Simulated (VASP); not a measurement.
Input of a VASP 6.6.1 run:

File INCAR:

```
SYSTEM = Dy3Be2Se
ALGO = Normal
EDIFF = 1E-6
ENCUT = 600
GGA = PE
GGA_COMPAT = .False.
ISIF = 2
ISMEAR = 0
LASPH = .True.
LCHARG = .False.
LMAXMIX = 6
LREAL = .False.
LWAVE = .False.
NBANDS = 28
NELM = 200
PREC = Accurate
SIGMA = 0.1
```

The input KPOINTS:

```
k-points
0
Gamma
  6 6 2
  0 0 0
```

File POSCAR:

```
Dy3Be2Se
1.0
    4.4289510200      0.0000000000      0.0000000000
   -2.2144755100      3.8355841000      0.0000000000
    0.0000000000      0.0000000000      8.0770416900
Dy Be Se
3 2 1
Direct
    0.3333333300      0.6666666700      0.9593613300
    0.6666666700      0.3333333300      0.9593613300
    0.0000000000      0.0000000000      0.6062889100
    0.3333333300      0.6666666700      0.5003081300
    0.6666666700      0.3333333300      0.5003081300
    0.0000000000      0.0000000000      0.2660446700
```

Potentials or basis: VASP PAW PBE potentials, release 64 (Dy_3, Be, Se), 4f in core.

Command:

```console
$ cat potpaw_PBE.64/Dy_3/POTCAR potpaw_PBE.64/Be/POTCAR potpaw_PBE.64/Se/POTCAR > POTCAR
$ mpirun -np 1 vasp_std > vasp.out
```

Q: Estimate the largest force.

A: 1.944 eV/Å.

Q: Predict the pressure.

A: 3.7 GPa.

Q: Estimate the band gap on the k mesh.

A: Zero (an odd number of electrons rules out a gap without spin polarisation).

Forces on the atoms (eV/Å):
```
Dy   0.000  0.000  0.118
Dy   0.000  0.000  0.118
Dy   0.000  0.000  1.944
Be   0.000  0.000 -0.131
Be   0.000  0.000 -0.131
Se   0.000  0.000 -1.919
```

Caveat: the k points lie up to 0.39 Å⁻¹ apart, too coarse for converged energies and pressures of a metal; spin-orbit coupling is left out, which moves the levels of the heavy elements; the 4f electrons are frozen in the core, so they carry no moment and show no levels; the run has no spin polarisation; forces of over 1 eV/Å act on the atoms, so gaps and moduli don't describe the material at rest. Spin polarisation is off, so any magnetic state and its effect on volume and gap are missing.

Cost: the PBE single point behind this (6 atoms in its input) took 58 s of wall time on one MPI rank of Intel Xeon 6975P-C (Granite Rapids). The host was shared with other jobs.
